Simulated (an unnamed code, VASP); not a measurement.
**HfTe2H in VASP and in the unnamed code**

INCAR

```
SYSTEM = HfTe2H
PREC = Accurate
ENCUT = 400
EDIFF = 1E-6
ISMEAR = 0
SIGMA = 0.1
LREAL = .False.
LASPH = .True.
NELM = 200
ALGO = Normal
ISIF = 2
LWAVE = .False.
LCHARG = .True.
ISPIN = 2
MAGMOM = 0 0 0 1
LORBIT = 11
LMAXMIX = 4
LDIPOL = .True.
IDIPOL = 3
DIPOL = 0.5 0.5 0.338
GGA = PE
IVDW = 12
LELF = .True.
LVHAR = .True.
LVACPOTAV = .True.
NBANDS = 24
GGA_COMPAT = .False.
NELMDL = -8
```

File KPOINTS:

```
regular mesh
0
Gamma
  9 9 1
  0 0 0
```

Contents of POSCAR:

```
HfTe2H
1.0
    3.9048266016      0.0000000000      0.0000000000
   -1.9524133008      3.3816790344      0.0000000000
    0.0000000000      0.0000000000     20.8899903394
Hf Te H
1 2 1
Direct
    0.0000000000      0.0000000000      0.2774053542
    0.3333333333      0.6666666667      0.3633314432
    0.6666666667      0.3333333333      0.1914792652
    0.6666666667      0.8333333333      0.5213018370
```

Input for the unnamed code:

```yaml
crystal:
  lattice:
    - [3.9048266016, 0.0, 0.0]
    - [-1.9524133008, 3.3816790344, 0.0]
    - [0.0, 0.0, 20.8899903394]
  atoms:
    - { symbol: Hf, position: [0.0, 0.0, 0.2774053542] }
    - { symbol: Te, position: [0.3333333333, 0.6666666667, 0.3633314432] }
    - { symbol: Te, position: [0.6666666667, 0.3333333333, 0.1914792652] }
    - { symbol: H, position: [0.6666666667, 0.8333333333, 0.521301837], spin: 1.0 }
basis:
  ecutwfc: 420
kpoints:
  mp_grid: { grid: [9, 9, 1] }
hamiltonian:
  xc: pbe
  pseudopotentials: { kind: paw, paw: { folder: soft_1 } }
  dispersion: d3bj
scf:
  occupations: { method: gaussian, width: 0.1 }
output:
  forces: true
  eigenvalues: true
  populations: true
magnetization:
  spin_polarized: true
efield:
  axis: 3
  dipole_correction: true
  ramp_width: 0.04
```

Alike in both runs: task single point; functional PBE; dispersion D3(BJ); k mesh 9 × 9 × 1; occupations gaussian, width 0.1 eV; collinear spin.

```csv
,VASP,unnamed code
version,VASP 6.6.1,unnamed code
potentials or method,"VASP PAW PBE potentials, release 64 (Hf_pv, Te, H), cutoff 400 eV","scalar-relativistic, plane waves, PAW"
valence electrons in the cell,23,59
```

```csv
,VASP,unnamed code,unnamed code less VASP
gap on the k mesh at the Fermi level (eV),none,none,-
rms of the force components (eV/Å),0.018,0.011,-0.0067
net moment per atom (μB),0.25,0.25,0.000
size of the moment on the site where the two differ most (μB),0.38,0.92,+0.536
"work function, face that differs most (eV)",4.74,4.73,-0.009
```

Site moments also hang on the region over which each program counts them. Atom by atom the forces differ by 0.011 eV/Å (rms over components). A gap of «none» marks a metal or a gap that the smearing closes. VASP's potentials hold 23 valence electrons a cell and the unnamed code's 59, so a difference there can come from the potentials and not from the codes. The unnamed code's warnings: stability check not made.

Neither program's run includes spin-orbit coupling.

How long it took:

|  | VASP | unnamed code |
| --- | --- | --- |
| wall time | not given | 154 s |
| run on | 1 core | 1 thread |
| processor | virtual AMD Turin | Arm Neoverse N1 |
| launch command | `mpirun -np 1 vasp_std > vasp.out` | `dft run input.yaml --threads 1 --pin off --max-ram 3072MiB --backend cpu --events-out ev --progress --plain --runs-dir out` |

Each run was timed once on a host shared with other jobs, which can slow it. A run may also have computed things that aren't shown. The unnamed code was a development build. These times show the scale of the cost.
